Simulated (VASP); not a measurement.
# MgO (Fm-3m) in VASP: single point with r2SCAN

Aim: the single point of MgO with r2SCAN.

Program: VASP 6.6.1. These are calculated values, not measurements. Logs are shortened: lines on timing, memory, paths and dates and some standing lists are left out, and cuts for length are marked.

## 1. The cell of the first run

It takes space group Fm-3m (No. 225, cubic). Conventional cell: a = 4.204 Å, b = 4.204 Å, c = 4.204 Å, α = 90.00°, β = 90.00°, γ = 90.00°. Within 2.8 Å of Mg (site symmetry m-3m) lie 6 O at 2.10 Å. Within 2.8 Å of O (site symmetry m-3m) lie 6 Mg at 2.10 Å.

## 2. Single point, r2SCAN

POSCAR reads:

```
MgO
1.0
    0.0000000000      2.1021708002      2.1021708002
    2.1021708002      0.0000000000      2.1021708002
    2.1021708002      2.1021708002      0.0000000000
Mg O
1 1
Direct
    0.0000000000      0.0000000000      0.0000000000
    0.5000000000      0.5000000000      0.5000000000
```

INCAR.step1 reads:

```
  PREC = Accurate
  ENCUT = 660
  ISMEAR = 0
  SIGMA = 0.02
  LREAL = False
  LASPH = True
  NELM = 120
  NBANDS = 11
  GGA = PE
  ALGO = Normal
  EDIFF = 1E-5
  LWAVE = True
  LCHARG = False
  GGA_COMPAT = False
```

INCAR.step2 reads:

```
  PREC = Accurate
  ENCUT = 660
  EDIFF = 1E-6
  ISMEAR = 0
  SIGMA = 0.02
  LREAL = False
  LASPH = True
  NELM = 120
  ALGO = Normal
  ISIF = 2
  LWAVE = False
  LCHARG = False
  METAGGA = R2SCAN
  LMIXTAU = True
  NBANDS = 11
  ISTART = 1
  GGA_COMPAT = False
```

KPOINTS reads:

```
regular mesh
0
Gamma
  10 10 10
```

Potentials or basis: VASP PAW PBE potentials, release 64 (Mg, O).

Started as:

```console
cat potpaw_PBE.64/Mg/POTCAR potpaw_PBE.64/O/POTCAR > POTCAR
cp INCAR.step1 INCAR
mpirun -np 1 vasp_std > vasp.out
cp INCAR.step2 INCAR
mpirun -np 1 vasp_std > vasp.out
```

OUTCAR:

```text
PREC = Accurate
   ENCUT = 660
   EDIFF = 1E-6
   ISMEAR = 0
   LREAL = False
   LASPH = True
   NELM = 120
   ISIF = 2
   METAGGA = R2SCAN
   ISTART = 1

 ion  position               nearest neighbor table
   1  0.000  0.000  0.000-   2 2.10   2 2.10   2 2.10   2 2.10   2 2.10   2 2.10
   2  0.500  0.500  0.500-   1 2.10   1 2.10   1 2.10   1 2.10   1 2.10   1 2.10

  LATTYP: Found a face centered cubic cell.
 ALAT       =     4.2043416004

  Lattice vectors:

 A1 = (   0.0000000000,   2.1021708002,   2.1021708002)
 A2 = (   2.1021708002,   0.0000000000,   2.1021708002)
 A3 = (   2.1021708002,   2.1021708002,   0.0000000000)

Analysis of symmetry for initial positions (statically):
=====================================================================
 Subroutine PRICEL returns:
 Original cell was already a primitive cell.

 Routine SETGRP: Setting up the symmetry group for a
 face centered cubic supercell.

 Subroutine GETGRP returns: Found 48 space group operations
 (whereof 48 operations were pure point group operations)
 out of a pool of 48 trial point group operations.

The static configuration has the point symmetry O_h .

Analysis of symmetry for dynamics (positions and initial velocities):
=====================================================================
 Subroutine PRICEL returns:
 Original cell was already a primitive cell.

 Routine SETGRP: Setting up the symmetry group for a
 face centered cubic supercell.

 Subroutine GETGRP returns: Found 48 space group operations
 (whereof 48 operations were pure point group operations)
 out of a pool of 48 trial point group operations.

The dynamic configuration has the point symmetry O_h .

 Subroutine INISYM returns: Found 48 space group operations
 (whereof 48 operations are pure point group operations),
 and found     1 'primitive' translations

----------------------------------------------------------------------------------------

                                     Primitive cell

  volume of cell :      18.5795

  direct lattice vectors                    reciprocal lattice vectors
     0.000000000  2.102170800  2.102170800    -0.237849370  0.237849370  0.237849370
     2.102170800  0.000000000  2.102170800     0.237849370 -0.237849370  0.237849370
     2.102170800  2.102170800  0.000000000     0.237849370  0.237849370 -0.237849370

  length of vectors
     2.972918456  2.972918456  2.972918456     0.411967193  0.411967193  0.411967193

  position of ions in fractional coordinates (direct lattice)
     0.000000000  0.000000000  0.000000000
     0.500000000  0.500000000  0.500000000

  ion indices of the primitive-cell ions
   primitive index   ion index
                 1           1
                 2           2

----------------------------------------------------------------------------------------

 KPOINTS: regular mesh

Automatic generation of k-mesh.
 Grid dimensions read from file:
 generate k-points for:   10   10   10

 Generating k-lattice:

  Cartesian coordinates                     Fractional coordinates (reciprocal lattice)
    -0.023784937  0.023784937  0.023784937     0.100000000  0.000000000  0.000000000
     0.023784937 -0.023784937  0.023784937     0.000000000  0.100000000  0.000000000
     0.023784937  0.023784937 -0.023784937     0.000000000  0.000000000  0.100000000

  Length of vectors
     0.041196719  0.041196719  0.041196719

  Shift w.r.t. Gamma in fractional coordinates (k-lattice)
     0.000000000  0.000000000  0.000000000

 Subroutine IBZKPT returns following result:
 ===========================================

 Found     47 irreducible k-points:

 Following reciprocal coordinates:
            Coordinates               Weight
  0.000000  0.000000  0.000000      1.000000
  0.100000  0.000000  0.000000      8.000000
  0.200000  0.000000  0.000000      8.000000
  0.300000  0.000000  0.000000      8.000000
  0.400000  0.000000  0.000000      8.000000
  0.500000  0.000000  0.000000      4.000000
[... 16 lines left out ...]
  0.300000  0.300000  0.000000      6.000000
  0.400000  0.300000  0.000000     24.000000
 [... further k-points ...]
   k-points           NKPTS =     47   k-points in BZ     NKDIM =     47   number of bands    NBANDS=     11
   number of dos      NEDOS =    301   number of ions     NIONS =      2
   total plane-waves  NPLWV =  21952
   dimension x,y,z NGX =    28 NGY =   28 NGZ =   28
   dimension x,y,z NGXF=    56 NGYF=   56 NGZF=   56
   ions per type =               1   1
   NGX,Y,Z   is equivalent  to a cutoff of  15.66, 15.66, 15.66 a.u.
   NGXF,Y,Z  is equivalent  to a cutoff of  31.32, 31.32, 31.32 a.u.
 SYSTEM =  unknown system
   PREC   = accura    normal or accurate (medium, high low for compatibility)
   ISTART =      1    job   : 0-new  1-cont  2-samecut
   ICHARG =      0    charge: 1-file 2-atom 10-const
   ISPIN  =      1    spin polarized calculation?
   LNONCOLLINEAR =      F non collinear calculations
   LSORBIT =      F    spin-orbit coupling
   LASPH  =      T    aspherical Exc in radial PAW
   ENCUT  =  660.0 eV  48.51 Ry    6.96 a.u.   6.23  6.23  6.23*2*pi/ulx,y,z
   NELM   =    120;   NELMIN=  2; NELMDL=  0     # of ELM steps
   EDIFF  = 0.1E-05   stopping-criterion for ELM
   LREAL  =      F    real-space projection
   EDIFFG = 0.1E-04   stopping-criterion for IOM
   NSW    =      0    number of steps for IOM
   IBRION =     -1    ionic relax: 0-MD 1-quasi-New 2-CG
   NFREE  =      0    steps in history (QN), initial steepest desc. (CG)
   ISIF   =      2    stress and relaxation
   ISYM   =      2    0-nonsym 1-usesym 2-fastsym
   POTIM  = 0.5000    time-step for ionic-motion
   TEBEG  =    0.0;   TEEND  =   0.0 temperature during run
   PSTRESS=    0.0 pullay stress
   NELECT =       8.0000    total number of electrons
   NUPDOWN=      -1.0000    fix difference up-down
   EMIN   =  10.00;   EMAX   =-10.00  energy-range for DOS
   EFERMI =   0.00;   METHOD = LEGACY
   ISMEAR =     0;   SIGMA  =   0.02  broadening in eV -4-tet -1-fermi 0-gaus
   EFERMI_NEDOS =   21; number of points for ismear=-14 and -15
   IALGO  =     38    algorithm
   IMIX   =      4    mixing-type and parameters
     AMIX     =   0.40;   BMIX     =  1.00
     AMIX_MAG =   1.60;   BMIX_MAG =  1.00
  volume/ion in A,a.u.               =       9.29        62.69
  Fermi-wavevector in a.u.,A,eV,Ry     =   1.236214  2.336105 20.792749  1.528224
  Thomas-Fermi vector in A             =   2.370831
   LORBIT       =      0    0 simple, 1 ext, 2 COOP (PROOUT), +10 PAW based schemes
   METAGGA = R2SCAN    functional components
   LHFCALC =     F    Hartree Fock is set to
   AEXX    =    0.0000 exact exchange contribution
   IVDW    =     0    specifies the selected vdW correction
   LEPSILON=     F    determine dielectric tensor
   LRPA    =     F    only Hartree local field effects (RPA)
 non-spin polarized calculation
 Gauss-broadening in eV      SIGMA  =   0.02
  energy-cutoff  :      660.00
  volume of cell :       18.58
 maximum number of plane-waves:       728
 NGX is ok and might be reduce to    28

 number of electron       7.9999999 magnetization

 Free energy of the ion-electron system (eV)
  ---------------------------------------------------
  ext. energy  EPLUGINS =         0.00000000
  ---------------------------------------------------
  free energy    TOTEN  =       -16.16748238 eV

  energy without entropy =      -16.16748238  energy(sigma->0) =      -16.16748238

 E-fermi :   2.9680     XC(G=0): -11.6205

 val. band max:        2.8130867361   @ k =   0.0000   0.0000   0.0000
 cond. band min:       8.4779359028   @ k =   0.0000   0.0000   0.0000
 fundamental gap:      5.6648491667
 Fermi energy:         2.9680287696

 k-point     1 :       0.0000    0.0000    0.0000
  band No.  band energies     occupation
      1     -15.4129      2.00000
      2       2.8131      2.00000
      3       2.8131      2.00000
      4       2.8131      2.00000
      5       8.4779      0.00000
      6      19.6851      0.00000
      7      19.6851      0.00000
      8      19.6851      0.00000
      9      23.8483      0.00000
     10      25.6199      0.00000
     11      25.6199      0.00000

 k-point     2 :       0.1000    0.0000    0.0000
  band No.  band energies     occupation
      1     -15.3082      2.00000
      2       2.1839      2.00000
      3       2.7432      2.00000
      4       2.7432      2.00000
      5       9.0924      0.00000
      6      18.4418      0.00000
      7      19.9396      0.00000
      8      19.9396      0.00000
      9      24.9084      0.00000
     10      24.9084      0.00000
     11      25.5499      0.00000

 k-point     3 :       0.2000    0.0000    0.0000
  band No.  band energies     occupation
      1     -15.0209      2.00000
      2       0.8632      2.00000
      3       2.5656      2.00000
      4       2.5656      2.00000
      5      10.3052      0.00000
      6      16.9329      0.00000
      7      20.4625      0.00000
      8      20.4625      0.00000
      9      24.2130      0.00000
     10      24.2130      0.00000
     11      26.6355      0.00000
[... 267 lines left out ...]
 k-point    23 :       0.3000    0.3000    0.0000
  band No.  band energies     occupation
      1     -14.4374      2.00000
      2      -0.3446      2.00000
      3       1.8542      2.00000
      4       1.8542      2.00000
      5      12.7128      0.00000
      6      14.2087      0.00000
      7      18.4935      0.00000
      8      22.0807      0.00000
      9      22.0807      0.00000
     10      28.3694      0.00000
     11      31.8935      0.00000

 k-point    24 :       0.4000    0.3000    0.0000
  band No.  band energies     occupation
      1     -14.1962      2.00000
      2      -0.7811      2.00000
      3       1.4873      2.00000
      4       1.7022      2.00000
      5      13.4495      0.00000
      6      13.9829      0.00000
      7      17.6501      0.00000
      8      22.3622      0.00000
      9      22.5854      0.00000
     10      29.1729      0.00000
     11      31.4045      0.00000

 [... further k-points ...]

------------------------ aborting loop because EDIFF is reached ----------------------------------------

  FORCE on cell =-STRESS in cart. coord.  units (eV):
  Direction    XX          YY          ZZ          XY          YZ          ZX
  --------------------------------------------------------------------------------------
  -------------------------------------------------------------------------------------
  Total       -0.1669193     -0.1669193     -0.1669193     -0.0000000      0.0000000     -0.0000000
  in kB      -14.3940568    -14.3940568    -14.3940568     -0.0000000      0.0000000     -0.0000000
  external PRESSURE =     -14.3940568 kB  Pullay stress =       0.0000000 kB

 VOLUME and BASIS-vectors are now :
 -----------------------------------------------------------------------------
  energy-cutoff  :      660.00
  volume of cell :       18.58
      direct lattice vectors                 reciprocal lattice vectors
     0.000000000  2.102170800  2.102170800    -0.237849370  0.237849370  0.237849370
     2.102170800  0.000000000  2.102170800     0.237849370 -0.237849370  0.237849370
     2.102170800  2.102170800  0.000000000     0.237849370  0.237849370 -0.237849370

 POSITION                                       TOTAL-FORCE (eV/Angst)
 -----------------------------------------------------------------------------------
      0.00000      0.00000      0.00000         0.000000      0.000000      0.000000
      2.10217      2.10217      2.10217        -0.000000     -0.000000     -0.000000
 -----------------------------------------------------------------------------------
    total drift:                                0.000000      0.000000      0.000000

  FREE ENERGIE OF THE ION-ELECTRON SYSTEM (eV)
  ---------------------------------------------------
  free  energy   TOTEN  =       -16.1674823843 eV

  energy  without entropy=      -16.1674823843  energy(sigma->0) =      -16.16748238
```

Run time: 78 s. Hardware: 1 thread of Intel Xeon 8481C, shared host; peak memory 0.17 GiB.

Results:

```yaml
Free_energy: -16.1675 eV
Pressure: -1.4 GPa
Band_gap_on_the_k_mesh: 5.66 eV
```

Caveat: the PAW data sets were made with another functional, which shifts forces and pressure a little. r2SCAN opens gaps a little over a GGA but as a rule still falls short of measured ones.
